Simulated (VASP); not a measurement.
# CoO (R-3m) in VASP: further runs

The runs below take CoO through single point, phonons, with PBE+U.

All numbers are computed with VASP 6.6.1; they aren't measurements. Logs are shortened: lines on timing, memory, paths and dates and some standing lists are left out, and cuts for length are marked.

### 1 The cell of the first run

The structure is trigonal, space group R-3m (No. 166). The conventional cell has a = 3.074 Å, b = 3.074 Å, c = 7.420 Å, α = 90.00°, β = 90.00°, γ = 120.00°. Within 2.9 Å of Co (site symmetry -3m) lie 6 O at 2.16 Å. O (site symmetry -3m) has 6 Co at 2.16 Å within 2.9 Å.

### 2 Single point, PBE+U, collinear spin, ferromagnetic start

INCAR

```
PREC     = Accurate       # precision mode
ENCUT    = 520            # plane-wave cutoff, eV
EDIFF    = 1E-7           # SCF threshold, eV
ISMEAR   = 0              # smearing method
SIGMA    = 0.01           # smearing width, eV
LREAL    = False          # projectors in reciprocal space
LASPH    = True           # aspherical terms in the spheres
NELM     = 150            # most SCF steps
ALGO     = Normal         # electronic algorithm
ISIF     = 2              # what is computed and relaxed
LWAVE    = False          # write WAVECAR
LCHARG   = False          # write CHGCAR
ISPIN    = 2              # spin polarisation
MAGMOM   = 2.88 0.24      # initial moments
LORBIT   = 11             # projections on sites
LMAXMIX  = 4              # l up to which the mixer works
LDAU     = True           # DFT+U
LDAUTYPE = 2            
LDAUL    = 2 -1           # shell
LDAUU    = 3.32 0         # U, eV
LDAUJ    = 0 0          
LDAUPRINT= 1            
GGA      = PE             # functional
NBANDS   = 18             # bands
```

KPOINTS

```
regular mesh
0
Gamma
  12 12 12
```

POSCAR

```
CoO
1.0
    1.5369143856      0.8873379343      2.4734269497
   -1.5369143856      0.8873379343      2.4734269497
    0.0000000000     -1.7746758685      2.4734269497
Co O
1 1
Direct
    0.0000000000      0.0000000000      0.0000000000
    0.5000000000      0.5000000000      0.5000000000
```

Potentials or basis: VASP PAW PBE potentials, release 64 (Co, O).

Run with:

```
> cat potpaw_PBE.64/Co/POTCAR potpaw_PBE.64/O/POTCAR > POTCAR
> mpirun -np 1 vasp_std > vasp.out
```

OUTCAR:

```text
PREC = Accurate
   ENCUT = 520
   EDIFF = 1E-7
   ISMEAR = 0
   LREAL = False
   LASPH = True
   NELM = 150
   ISIF = 2
   ISPIN = 2
   LORBIT = 11
   GGA = PE

 ion  position               nearest neighbor table
   1  0.000  0.000  0.000-   2 2.16   2 2.16   2 2.16   2 2.16   2 2.16   2 2.16
   2  0.500  0.500  0.500-   1 2.16   1 2.16   1 2.16   1 2.16   1 2.16   1 2.16

  LATTYP: Found a trigonal (rhomboedric) cell.
 ALAT       =     3.0442265543
 COS(alpha) =     0.4902286695

  Lattice vectors:

 A1 = (   1.5369143856,   0.8873379343,   2.4734269497)
 A2 = (  -1.5369143856,   0.8873379343,   2.4734269497)
 A3 = (   0.0000000000,  -1.7746758685,   2.4734269497)

Analysis of symmetry for initial positions (statically):
=====================================================================
 Subroutine PRICEL returns:
 Original cell was already a primitive cell.

 Routine SETGRP: Setting up the symmetry group for a
 trigonal (rhombohedral) supercell.

 Subroutine GETGRP returns: Found 12 space group operations
 (whereof 12 operations were pure point group operations)
 out of a pool of 12 trial point group operations.

The static configuration has the point symmetry D_3d.

Analysis of symmetry for dynamics (positions and initial velocities):
=====================================================================
 Subroutine PRICEL returns:
 Original cell was already a primitive cell.

 Routine SETGRP: Setting up the symmetry group for a
 trigonal (rhombohedral) supercell.

 Subroutine GETGRP returns: Found 12 space group operations
 (whereof 12 operations were pure point group operations)
 out of a pool of 12 trial point group operations.

The dynamic configuration has the point symmetry D_3d.

Analysis of structural, dynamic, and magnetic symmetry:
=====================================================================
 Subroutine PRICEL returns:
 Original cell was already a primitive cell.

 Routine SETGRP: Setting up the symmetry group for a
 trigonal (rhombohedral) supercell.

 Subroutine GETGRP returns: Found 12 space group operations
 (whereof 12 operations were pure point group operations)
 out of a pool of 12 trial point group operations.

The overall configuration has the point symmetry D_3d.

 Subroutine INISYM returns: Found 12 space group operations
 (whereof 12 operations are pure point group operations),
 and found     1 'primitive' translations

----------------------------------------------------------------------------------------

                                     Primitive cell

  volume of cell :      20.2390

  direct lattice vectors                    reciprocal lattice vectors
     1.536914386  0.887337934  2.473426950     0.325327165  0.187827726  0.134765789
    -1.536914386  0.887337934  2.473426950    -0.325327165  0.187827726  0.134765789
     0.000000000 -1.774675868  2.473426950     0.000000000 -0.375655453  0.134765789

  length of vectors
     3.044226554  3.044226554  3.044226554     0.399097528  0.399097528  0.399097528

  position of ions in fractional coordinates (direct lattice)
     0.000000000  0.000000000  0.000000000
     0.500000000  0.500000000  0.500000000

  ion indices of the primitive-cell ions
   primitive index   ion index
                 1           1
                 2           2

----------------------------------------------------------------------------------------

 KPOINTS: regular mesh

Automatic generation of k-mesh.
 Grid dimensions read from file:
 generate k-points for:   12   12   12

[... 63 lines left out ...]
   EDIFF  = 0.1E-06   stopping-criterion for ELM
   LREAL  =      F    real-space projection
   EDIFFG = 0.1E-05   stopping-criterion for IOM
   NSW    =      0    number of steps for IOM
   IBRION =     -1    ionic relax: 0-MD 1-quasi-New 2-CG
   NFREE  =      0    steps in history (QN), initial steepest desc. (CG)
   ISIF   =      2    stress and relaxation
   ISYM   =      2    0-nonsym 1-usesym 2-fastsym
   POTIM  = 0.5000    time-step for ionic-motion
   TEBEG  =    0.0;   TEEND  =   0.0 temperature during run
   PSTRESS=    0.0 pullay stress
   NELECT =      15.0000    total number of electrons
   NUPDOWN=      -1.0000    fix difference up-down
   EMIN   =  10.00;   EMAX   =-10.00  energy-range for DOS
   EFERMI =   0.00;   METHOD = LEGACY
   ISMEAR =     0;   SIGMA  =   0.01  broadening in eV -4-tet -1-fermi 0-gaus
   EFERMI_NEDOS =   21; number of points for ismear=-14 and -15
   IALGO  =     38    algorithm
   IMIX   =      4    mixing-type and parameters
     AMIX     =   0.40;   BMIX     =  1.00
     AMIX_MAG =   1.60;   BMIX_MAG =  1.00
  volume/ion in A,a.u.               =      10.12        68.29
  Fermi-wavevector in a.u.,A,eV,Ry     =   1.481525  2.799676 29.863638  2.194915
  Thomas-Fermi vector in A             =   2.595424
   LORBIT       =     11    0 simple, 1 ext, 2 COOP (PROOUT), +10 PAW based schemes
 LDA+U is selected, type is set to LDAUTYPE =  2
   angular momentum for each species LDAUL =     2   -1
   U (eV)           for each species LDAUU =   3.3  0.0
   J (eV)           for each species LDAUJ =   0.0  0.0
   GGA     = PE    functional components
   LHFCALC =     F    Hartree Fock is set to
   AEXX    =    0.0000 exact exchange contribution
   IVDW    =     0    specifies the selected vdW correction
   LEPSILON=     F    determine dielectric tensor
   LRPA    =     F    only Hartree local field effects (RPA)
 spin polarized calculation
 Gauss-broadening in eV      SIGMA  =   0.01
  energy-cutoff  :      520.00
  volume of cell :       20.24
 maximum number of plane-waves:       556
   NGX = 11   NGY = 11   NGZ = 11

atom =   1  type =  1  l = 2

 onsite density matrix

spin component  1

  0.9809 -0.0000 -0.0000 -0.0183  0.0000
 -0.0000  0.9934  0.0000 -0.0000 -0.0183
 -0.0000  0.0000  0.9656 -0.0000  0.0000
 -0.0183 -0.0000 -0.0000  0.9934  0.0000
  0.0000 -0.0183  0.0000  0.0000  0.9809

spin component  2

  0.4696  0.0000  0.0000  0.1231  0.0000
  0.0000  0.1621  0.0000  0.0000  0.1231
  0.0000  0.0000  0.9574 -0.0000  0.0000
  0.1231  0.0000 -0.0000  0.1621 -0.0000
  0.0000  0.1231  0.0000 -0.0000  0.4696

 occupancies and eigenvectors

  o =  0.1189  v =  0.0000  0.0000  0.0000  0.0000  0.0000  0.3312 -0.0000 -0.0000 -0.9436  0.0000      0.0000  0.0000  0.0000  0.0000  0.0000  0.0000  0.0000  0.0000  0.0000  0.0000
  o =  0.1189  v =  0.0000  0.0000  0.0000  0.0000  0.0000 -0.0000 -0.9436  0.0000  0.0000  0.3312      0.0000  0.0000  0.0000  0.0000  0.0000  0.0000  0.0000  0.0000  0.0000  0.0000
  o =  0.5128  v =  0.0000  0.0000  0.0000  0.0000  0.0000 -0.0000  0.3312 -0.0000  0.0000  0.9436      0.0000  0.0000  0.0000  0.0000  0.0000  0.0000  0.0000  0.0000  0.0000  0.0000
  o =  0.5128  v =  0.0000  0.0000  0.0000  0.0000  0.0000  0.9436  0.0000  0.0000  0.3312  0.0000      0.0000  0.0000  0.0000  0.0000  0.0000  0.0000  0.0000  0.0000  0.0000  0.0000
  o =  0.9574  v =  0.0000  0.0000  0.0000  0.0000  0.0000  0.0000 -0.0000 -1.0000  0.0000 -0.0000      0.0000  0.0000  0.0000  0.0000  0.0000  0.0000  0.0000  0.0000  0.0000  0.0000
  o =  0.9656  v =  0.0000 -0.0000  1.0000 -0.0000 -0.0000  0.0000  0.0000  0.0000  0.0000  0.0000      0.0000  0.0000  0.0000  0.0000  0.0000  0.0000  0.0000  0.0000  0.0000  0.0000
  o =  0.9679  v =  0.0000 -0.5820 -0.0000  0.0000 -0.8132  0.0000  0.0000  0.0000  0.0000  0.0000      0.0000  0.0000  0.0000  0.0000  0.0000  0.0000  0.0000  0.0000  0.0000  0.0000
  o =  0.9679  v = -0.8132 -0.0000 -0.0000 -0.5820  0.0000  0.0000  0.0000  0.0000  0.0000  0.0000      0.0000  0.0000  0.0000  0.0000  0.0000  0.0000  0.0000  0.0000  0.0000  0.0000
  o =  1.0065  v =  0.5820 -0.0000 -0.0000 -0.8132  0.0000  0.0000  0.0000  0.0000  0.0000  0.0000      0.0000  0.0000  0.0000  0.0000  0.0000  0.0000  0.0000  0.0000  0.0000  0.0000
  o =  1.0065  v =  0.0000  0.8132 -0.0000 -0.0000 -0.5820  0.0000  0.0000  0.0000  0.0000  0.0000      0.0000  0.0000  0.0000  0.0000  0.0000  0.0000  0.0000  0.0000  0.0000  0.0000

 number of electron      15.0000001 magnetization       2.9999904

 Free energy of the ion-electron system (eV)
  ---------------------------------------------------
  ext. energy  EPLUGINS =         0.00000000
  ---------------------------------------------------
  free energy    TOTEN  =       -11.46782858 eV

  energy without entropy =      -11.46770473  energy(sigma->0) =      -11.46776666

 E-fermi :   7.0989     XC(G=0): -12.1176

 val. band max:        7.0977261851   @ k =  -0.1667   0.1667   0.0000
 cond. band min:       7.1017466721   @ k =  -0.2500   0.0833   0.0000
 fundamental gap:      0.0040204870
 Fermi energy:         7.0988618465

 spin component 1

 k-point     1 :       0.0000    0.0000    0.0000
  band No.  band energies     occupation
      1     -12.3375      1.00000
      2       2.2221      1.00000
      3       2.2221      1.00000
      4       2.4599      1.00000
      5       2.4599      1.00000
      6       3.1590      1.00000
[... 1001 lines left out ...]
     17      34.7116      0.00000
     18      36.2138      0.00000

 [... further k-points ...]

------------------------ aborting loop because EDIFF is reached ----------------------------------------

  FORCE on cell =-STRESS in cart. coord.  units (eV):
  Direction    XX          YY          ZZ          XY          YZ          ZX
  --------------------------------------------------------------------------------------
  -------------------------------------------------------------------------------------
  Total       -0.9161349     -0.9161349     -0.9914060      0.0000000     -0.0000000      0.0000000
  in kB      -72.5238631    -72.5238631    -78.4825429      0.0000000     -0.0000000      0.0000000
  external PRESSURE =     -74.5100897 kB  Pullay stress =       0.0000000 kB

 VOLUME and BASIS-vectors are now :
 -----------------------------------------------------------------------------
  energy-cutoff  :      520.00
  volume of cell :       20.24
      direct lattice vectors                 reciprocal lattice vectors
     1.536914386  0.887337934  2.473426950     0.325327165  0.187827726  0.134765789
    -1.536914386  0.887337934  2.473426950    -0.325327165  0.187827726  0.134765789
     0.000000000 -1.774675868  2.473426950     0.000000000 -0.375655453  0.134765789

 POSITION                                       TOTAL-FORCE (eV/Angst)
 -----------------------------------------------------------------------------------
      0.00000      0.00000      0.00000        -0.000000     -0.000000     -0.000000
      0.00000      0.00000      3.71014         0.000000      0.000000      0.000000
 -----------------------------------------------------------------------------------
    total drift:                               -0.000000      0.000000     -0.000000

  FREE ENERGIE OF THE ION-ELECTRON SYSTEM (eV)
  ---------------------------------------------------
  free  energy   TOTEN  =       -11.4678285783 eV

  energy  without entropy=      -11.4677047348  energy(sigma->0) =      -11.46776666

 total charge

# of ion       s       p       d       tot
------------------------------------------
    1        0.286   0.333   7.113   7.731
    2        1.553   3.423   0.000   4.977
--------------------------------------------------
tot          1.839   3.756   7.113  12.708

 magnetization (x)

# of ion       s       p       d       tot
------------------------------------------
    1        0.020   0.016   2.692   2.729
    2        0.021   0.226   0.000   0.247
--------------------------------------------------
tot          0.042   0.242   2.692   2.976
```

It took 94 s on 1 thread of Intel Xeon Platinum 8488C (Sapphire Rapids), shared host; peak memory 0.22 GiB.

What came out:

```yaml
Free_energy: -11.4678 eV
Pressure: -7.5 GPa
Band_gap_on_the_k_mesh: zero (filled and empty bands overlap)
Net_moment: 3.00 μB per cell
Site_moments: Co +2.73; O +0.25 μB
Valence_electrons_inside_the_program's_atomic_spheres: Co 7.73; O 4.98
```

Levels at points of the mesh, in eV from the Fermi level:
Spin up:
```csv
k point,band 7,band 8,band 9,band 10,band 11,band 12
"(0.00, 0.00, 0.00)",-2.59,-2.59,-2.48,1.00,16.90,16.90
"(0.50, 0.00, 0.00)",-3.04,-0.55,-0.50,5.20,9.09,13.25
"(0.50, 0.50, 0.00)",-3.79,-3.67,-3.29,5.70,9.84,10.92
"(0.50, 0.50, 0.50)",-2.54,-0.53,-0.53,5.13,9.30,13.05
```
Spin down:
| k point | band 4 | band 5 | band 6 | band 7 | band 8 | band 9 |
| --- | --- | --- | --- | --- | --- | --- |
| (0.00, 0.00, 0.00) | -2.12 | -2.02 | -0.83 | -0.83 | 1.54 | 1.55 |
| (0.50, 0.00, 0.00) | -3.67 | -1.45 | -0.02 | 0.49 | 3.67 | 3.78 |
| (0.50, 0.50, 0.00) | -3.24 | -2.68 | -0.54 | 0.23 | 2.09 | 2.28 |
| (0.50, 0.50, 0.50) | -3.95 | -1.12 | 0.40 | 0.40 | 3.68 | 3.68 |

Eigenvalues of the final occupation matrices:
| site | spin | trace | eigenvalues |
| --- | --- | --- | --- |
| site 1 d | 1 | 4.91 | 0.97 0.97 0.97 1.01 1.01 |
| site 1 d | 2 | 2.22 | 0.12 0.12 0.51 0.51 0.96 |

Caveat: the cell stands under tension; a cell with one magnetic atom can't hold antiferromagnetic order, which such compounds often take. The state reached can hang on the start; a lower one may exist.

### 3 Single point, PBE+U, collinear spin, ferromagnetic start (9.92 Å³/atom)

This run uses another cell than the first one, of 9.92 Å³/atom.

INCAR

```
PREC = Accurate
ENCUT = 700
EDIFF = 1E-6
ISMEAR = 0
SIGMA = 0.02
LREAL = F
LASPH = T
NELM = 200
ALGO = Normal
ISIF = 2
LWAVE = F
LCHARG = T
ISPIN = 2
MAGMOM = 2.88 0.24
LORBIT = 11
LMAXMIX = 4
LDAU = T
LDAUTYPE = 2
LDAUL = 2 -1
LDAUU = 3.32 0
LDAUJ = 0 0
LDAUPRINT = 1
GGA = PE
LELF = T
LVHAR = T
NBANDS = 22
GGA_COMPAT = F
```

KPOINTS

```
Automatic mesh
0
Gamma
  12 12 12
```

POSCAR

```
CoO
1.0
    1.5265992070      0.8813824631      2.4568262696
   -1.5265992070      0.8813824631      2.4568262696
    0.0000000000     -1.7627649263      2.4568262696
Co O
1 1
Direct
    0.0000000000      0.0000000000      0.0000000000
    0.5000000000      0.5000000000      0.5000000000
```

Potentials or basis: VASP PAW PBE potentials, release 64 (Co_sv, O).

Run with:

```
> cat potpaw_PBE.64/Co_sv/POTCAR potpaw_PBE.64/O/POTCAR > POTCAR
> mpirun -np 1 vasp_std > vasp.out
```

Run time: 2.7 min. Hardware: 1 thread of Intel Xeon 6975P-C (Granite Rapids), shared host; peak memory 0.32 GiB.

Results (log left out):

* Free energy: -11.2227 eV
* Pressure: -3.5 GPa
* Band gap on the k mesh: zero (filled and empty bands overlap)
* Net moment: 3.00 μB per cell
* Site moments: Co +2.68; O +0.25 μB
* Valence electrons inside the program's atomic spheres: Co 14.88; O 4.99

Stress tensor (GPa, compression positive):
```
-3.35  0.00  0.00
 0.00 -3.35  0.00
 0.00  0.00 -3.91
```

Levels at points of the mesh, in eV from the Fermi level:
Spin up:
```tsv
k point	band 9	band 10	band 11	band 12	band 13	band 14	band 15	band 16	band 17	band 18
(0.00, 0.00, 0.00)	-4.63	-3.87	-2.88	-2.88	-2.76	0.87	16.71	17.28	17.28	17.87
(0.50, 0.00, 0.00)	-4.03	-3.48	-3.03	-0.60	-0.56	5.00	9.08	13.14	13.41	19.81
(0.50, 0.50, 0.00)	-4.11	-3.98	-3.97	-3.78	-3.20	5.61	9.74	11.11	15.31	15.59
(0.50, 0.50, 0.50)	-4.03	-4.03	-2.51	-0.59	-0.59	4.94	9.30	12.95	12.95	19.79
```
Spin down:
```tsv
k point	band 8	band 9	band 10	band 11	band 12	band 13
(0.00, 0.00, 0.00)	-2.37	-2.32	-0.87	-0.87	1.39	1.46
(0.50, 0.00, 0.00)	-4.06	-1.37	0.01	0.48	3.72	3.82
(0.50, 0.50, 0.00)	-3.57	-2.68	-0.50	0.29	2.04	2.29
(0.50, 0.50, 0.50)	-4.28	-1.04	0.36	0.36	3.73	3.73
```

Eigenvalues of the final occupation matrices:
```
    site  spin  trace               eigenvalues
site 1 d     1   4.68  0.92 0.93 0.93 0.95 0.95
site 1 d     2   2.02  0.09 0.09 0.47 0.47 0.91
```

Caveat: the cell stands under tension; a cell with one magnetic atom can't hold antiferromagnetic order, which such compounds often take. The state reached can hang on the start; a lower one may exist.

(Part 1 of 2 ends here.)
